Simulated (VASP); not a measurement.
# Cr (Im-3m) in VASP: further runs

Cr is run at these levels: r2SCAN; tasks: single point.

Everything below comes from runs of VASP 6.6.1. Logs are shortened: lines on timing, memory, paths and dates and some standing lists are left out, and cuts for length are marked.

### Step 1. The cell of the first run

Symmetry: Im-3m, No. 229, cubic system. Conventional cell: a = 2.829 Å, b = 2.829 Å, c = 2.829 Å, α = 90.00°, β = 90.00°, γ = 90.00°. Within 3.2 Å of Cr (site symmetry m-3m) lie 14 Cr at 2.45 to 2.83 Å.

### Step 2. Single point, r2SCAN

The input, POSCAR:

```
Cr
1.0
   -1.4146765739      1.4146765739      1.4146765739
    1.4146765739     -1.4146765739      1.4146765739
    1.4146765739      1.4146765739     -1.4146765739
Cr
1
Direct
    0.0000000000      0.0000000000      0.0000000000
```

The input, INCAR.step1:

```
ALGO     = Normal         # electronic algorithm
EDIFF    = 1E-4           # SCF threshold, eV
ENCUT    = 520            # plane-wave cutoff, eV
GGA      = PE             # functional
ISMEAR   = 0              # smearing method
LASPH    = True           # aspherical terms in the spheres
LCHARG   = False          # write CHGCAR
LREAL    = False          # projectors in reciprocal space
LWAVE    = True           # write WAVECAR
NBANDS   = 12             # bands
NELM     = 60             # most SCF steps
PREC     = Accurate       # precision mode
SIGMA    = 0.05           # smearing width, eV
```

The input, INCAR.step2:

```
ALGO     = Normal         # electronic algorithm
EDIFF    = 1E-6           # SCF threshold, eV
ENCUT    = 520            # plane-wave cutoff, eV
ISIF     = 2              # what is computed and relaxed
ISMEAR   = 0              # smearing method
ISTART   = 1            
LASPH    = True           # aspherical terms in the spheres
LCHARG   = False          # write CHGCAR
LMIXTAU  = True         
LREAL    = False          # projectors in reciprocal space
LWAVE    = False          # write WAVECAR
METAGGA  = R2SCAN         # meta-GGA
NBANDS   = 12             # bands
NELM     = 60             # most SCF steps
PREC     = Accurate       # precision mode
SIGMA    = 0.05           # smearing width, eV
```

The input, KPOINTS:

```
k-points
0
Gamma
  22 22 22
```

Potentials or basis: VASP PAW PBE potentials, release 64 (Cr_pv).

The run is started by

```
cat potpaw_PBE.64/Cr_pv/POTCAR > POTCAR
cp INCAR.step1 INCAR
mpirun -np 1 vasp_std > vasp.out
cp INCAR.step2 INCAR
mpirun -np 1 vasp_std > vasp.out
```

OUTCAR:

```text
EDIFF = 1E-6
   ENCUT = 520
   ISIF = 2
   ISMEAR = 0
   ISTART = 1
   LASPH = True
   LREAL = False
   METAGGA = R2SCAN
   NELM = 60
   PREC = Accurate

 ion  position               nearest neighbor table
   1  0.000  0.000  0.000-

  LATTYP: Found a body centered cubic cell.
 ALAT       =     2.8293531478

  Lattice vectors:

 A1 = (  -1.4146765739,   1.4146765739,   1.4146765739)
 A2 = (   1.4146765739,  -1.4146765739,   1.4146765739)
 A3 = (   1.4146765739,   1.4146765739,  -1.4146765739)

Analysis of symmetry for initial positions (statically):
=====================================================================
 Subroutine PRICEL returns:
 Original cell was already a primitive cell.

 Routine SETGRP: Setting up the symmetry group for a
 body centered cubic supercell.

 Subroutine GETGRP returns: Found 48 space group operations
 (whereof 48 operations were pure point group operations)
 out of a pool of 48 trial point group operations.

The static configuration has the point symmetry O_h .

Analysis of symmetry for dynamics (positions and initial velocities):
=====================================================================
 Subroutine PRICEL returns:
 Original cell was already a primitive cell.

 Routine SETGRP: Setting up the symmetry group for a
 body centered cubic supercell.

 Subroutine GETGRP returns: Found 48 space group operations
 (whereof 48 operations were pure point group operations)
 out of a pool of 48 trial point group operations.

The dynamic configuration has the point symmetry O_h .

 Subroutine INISYM returns: Found 48 space group operations
 (whereof 48 operations are pure point group operations),
 and found     1 'primitive' translations

----------------------------------------------------------------------------------------

                                     Primitive cell

  volume of cell :      11.3248

  direct lattice vectors                    reciprocal lattice vectors
    -1.414676574  1.414676574  1.414676574     0.000000000  0.353437676  0.353437676
     1.414676574 -1.414676574  1.414676574     0.353437676  0.000000000  0.353437676
     1.414676574  1.414676574 -1.414676574     0.353437676  0.353437676  0.000000000

  length of vectors
     2.450291702  2.450291702  2.450291702     0.499836354  0.499836354  0.499836354

  position of ions in fractional coordinates (direct lattice)
     0.000000000  0.000000000  0.000000000

  ion indices of the primitive-cell ions
   primitive index   ion index
                 1           1

----------------------------------------------------------------------------------------

 KPOINTS: k-points

Automatic generation of k-mesh.
 Grid dimensions read from file:
 generate k-points for:   22   22   22

 Generating k-lattice:

  Cartesian coordinates                     Fractional coordinates (reciprocal lattice)
     0.000000000  0.016065349  0.016065349     0.045454545  0.000000000  0.000000000
     0.016065349  0.000000000  0.016065349     0.000000000  0.045454545  0.000000000
     0.016065349  0.016065349  0.000000000     0.000000000  0.000000000  0.045454545

  Length of vectors
     0.022719834  0.022719834  0.022719834

  Shift w.r.t. Gamma in fractional coordinates (k-lattice)
     0.000000000  0.000000000  0.000000000

 Subroutine IBZKPT returns following result:
 ===========================================

 Found    328 irreducible k-points:

 Following reciprocal coordinates:
            Coordinates               Weight
  0.000000  0.000000  0.000000      1.000000
  0.045455  0.000000  0.000000     12.000000
  0.090909  0.000000  0.000000     12.000000
  0.136364  0.000000  0.000000     12.000000
  0.181818  0.000000  0.000000     12.000000
  0.227273  0.000000  0.000000     12.000000
[... 16 lines left out ...]
  0.090909  0.090909  0.000000     24.000000
  0.136364  0.090909  0.000000     48.000000
 [... further k-points ...]
   k-points           NKPTS =    328   k-points in BZ     NKDIM =    328   number of bands    NBANDS=     12
   number of dos      NEDOS =    301   number of ions     NIONS =      1
   total plane-waves  NPLWV =   5832
   dimension x,y,z NGX =    18 NGY =   18 NGZ =   18
   dimension x,y,z NGXF=    36 NGYF=   36 NGZF=   36
   ions per type =               1
   NGX,Y,Z   is equivalent  to a cutoff of  12.21, 12.21, 12.21 a.u.
   NGXF,Y,Z  is equivalent  to a cutoff of  24.43, 24.43, 24.43 a.u.
 SYSTEM =  unknown system
   PREC   = accura    normal or accurate (medium, high low for compatibility)
   ISTART =      1    job   : 0-new  1-cont  2-samecut
   ICHARG =      0    charge: 1-file 2-atom 10-const
   ISPIN  =      1    spin polarized calculation?
   LNONCOLLINEAR =      F non collinear calculations
   LSORBIT =      F    spin-orbit coupling
   LASPH  =      T    aspherical Exc in radial PAW
   ENCUT  =  520.0 eV  38.22 Ry    6.18 a.u.   4.56  4.56  4.56*2*pi/ulx,y,z
   NELM   =     60;   NELMIN=  2; NELMDL=  0     # of ELM steps
   EDIFF  = 0.1E-05   stopping-criterion for ELM
   LREAL  =      F    real-space projection
[... 7 lines left out ...]
   TEBEG  =    0.0;   TEEND  =   0.0 temperature during run
   PSTRESS=    0.0 pullay stress
   NELECT =      12.0000    total number of electrons
   NUPDOWN=      -1.0000    fix difference up-down
   EMIN   =  10.00;   EMAX   =-10.00  energy-range for DOS
   EFERMI =   0.00;   METHOD = LEGACY
   ISMEAR =     0;   SIGMA  =   0.05  broadening in eV -4-tet -1-fermi 0-gaus
   EFERMI_NEDOS =   21; number of points for ismear=-14 and -15
   IALGO  =     38    algorithm
   IMIX   =      4    mixing-type and parameters
     AMIX     =   0.40;   BMIX     =  1.00
     AMIX_MAG =   1.60;   BMIX_MAG =  1.00
  volume/ion in A,a.u.               =      11.32        76.42
  Fermi-wavevector in a.u.,A,eV,Ry     =   1.669007  3.153965 37.900164  2.785583
  Thomas-Fermi vector in A             =   2.754755
   LORBIT       =      0    0 simple, 1 ext, 2 COOP (PROOUT), +10 PAW based schemes
   METAGGA = R2SCAN    functional components
   LHFCALC =     F    Hartree Fock is set to
   AEXX    =    0.0000 exact exchange contribution
   IVDW    =     0    specifies the selected vdW correction
   LEPSILON=     F    determine dielectric tensor
   LRPA    =     F    only Hartree local field effects (RPA)
 non-spin polarized calculation
 Gauss-broadening in eV      SIGMA  =   0.05
  energy-cutoff  :      520.00
  volume of cell :       11.32
 maximum number of plane-waves:       321
   NGX =  9   NGY =  9   NGZ =  9

 number of electron      12.0000006 magnetization

 Free energy of the ion-electron system (eV)
  ---------------------------------------------------
  ext. energy  EPLUGINS =         0.00000000
  ---------------------------------------------------
  free energy    TOTEN  =       -14.80587258 eV

  energy without entropy =      -14.80506333  energy(sigma->0) =      -14.80546796

 E-fermi :  11.1805     XC(G=0): -15.1168

 val. band max:       11.1775495057   @ k =  -0.1818   0.1818   0.0455
 cond. band min:      11.1805579309   @ k =  -0.3636   0.4545   0.2727
 fundamental gap:      0.0030084253
 Fermi energy:        11.1805235986

 k-point     1 :       0.0000    0.0000    0.0000
  band No.  band energies     occupation
      1     -33.1086      2.00000
      2     -33.1086      2.00000
      3     -33.1086      2.00000
      4       2.7086      2.00000
      5      10.2104      2.00000
      6      10.2105      2.00000
      7      10.2106      2.00000
      8      12.6374      0.00000
      9      12.6375      0.00000
     10      14.4148      0.00000
     11      34.4561      0.00000
     12      34.4561      0.00000

 k-point     2 :       0.0455    0.0000    0.0000
  band No.  band energies     occupation
      1     -33.1303      2.00000
      2     -33.1151      2.00000
      3     -33.1087      2.00000
      4       2.8056      2.00000
      5      10.1721      2.00000
      6      10.2041      2.00000
      7      10.2759      2.00000
      8      12.5925      0.00000
      9      12.6397      0.00000
     10      14.4145      0.00000
     11      34.2336      0.00000
     12      34.4342      0.00000

 k-point     3 :       0.0909    0.0000    0.0000
  band No.  band energies     occupation
      1     -33.1934      2.00000
      2     -33.1342      2.00000
      3     -33.1091      2.00000
      4       3.0911      2.00000
      5      10.0611      2.00000
      6      10.1783      2.00000
      7      10.4693      2.00000
      8      12.4764      0.00000
      9      12.6474      0.00000
     10      14.4140      0.00000
     11      33.5928      0.00000
     12      34.3196      0.00000
[... 286 lines left out ...]
 k-point    23 :       0.0909    0.0909    0.0000
  band No.  band energies     occupation
      1     -33.3470      2.00000
      2     -33.1628      2.00000
      3     -33.1292      2.00000
      4       3.8139      2.00000
      5       9.8676      2.00000
      6       9.9629      2.00000
      7      11.0096      2.00000
      8      12.2342      0.00000
      9      12.7126      0.00000
     10      14.4126      0.00000
     11      32.2605      0.00000
     12      33.4203      0.00000

 k-point    24 :       0.1364    0.0909    0.0000
  band No.  band energies     occupation
      1     -33.4619      2.00000
      2     -33.1989      2.00000
      3     -33.1356      2.00000
      4       4.3964      2.00000
      5       9.6757      2.00000
      6       9.8227      2.00000
      7      11.4488      0.00000
      8      12.1249      0.00000
      9      12.7706      0.00000
     10      14.4116      0.00000
     11      31.1563      0.00000
     12      32.6022      0.00000

 [... further k-points ...]
[... 5 lines left out ...]
  --------------------------------------------------------------------------------------
  -------------------------------------------------------------------------------------
  Total        0.0401328      0.0401328      0.0401328      0.0000000     -0.0000000     -0.0000000
  in kB        5.6777861      5.6777861      5.6777861      0.0000000     -0.0000000     -0.0000000
  external PRESSURE =       5.6777861 kB  Pullay stress =       0.0000000 kB

 VOLUME and BASIS-vectors are now :
 -----------------------------------------------------------------------------
  energy-cutoff  :      520.00
  volume of cell :       11.32
      direct lattice vectors                 reciprocal lattice vectors
    -1.414676574  1.414676574  1.414676574     0.000000000  0.353437676  0.353437676
     1.414676574 -1.414676574  1.414676574     0.353437676  0.000000000  0.353437676
     1.414676574  1.414676574 -1.414676574     0.353437676  0.353437676  0.000000000

 POSITION                                       TOTAL-FORCE (eV/Angst)
 -----------------------------------------------------------------------------------
      0.00000      0.00000      0.00000         0.000000     -0.000000     -0.000000
 -----------------------------------------------------------------------------------
    total drift:                                0.000000     -0.000000      0.000000

  FREE ENERGIE OF THE ION-ELECTRON SYSTEM (eV)
  ---------------------------------------------------
  free  energy   TOTEN  =       -14.8058725807 eV

  energy  without entropy=      -14.8050633316  energy(sigma->0) =      -14.80546796
```

It took 2.4 min on 1 thread of AMD EPYC 7R43 (Zen 3), shared host; peak memory 0.12 GiB.

Results:

| Item | Value |
| --- | --- |
| Free energy | -14.8059 eV |
| Pressure | 0.6 GPa |
| Band gap on the k mesh | zero (bands 6 and 7 overlap by 3.55 eV) |

Caveat: the PAW data sets were made with another functional, which shifts forces and pressure a little; the run has no spin polarisation. Spin polarisation is off, so any magnetic state and its effect on volume and gap are missing.

(Continued in part 2 of 2.)

The gap in the log of VASP goes by the Fermi energy; the results here count the filled bands.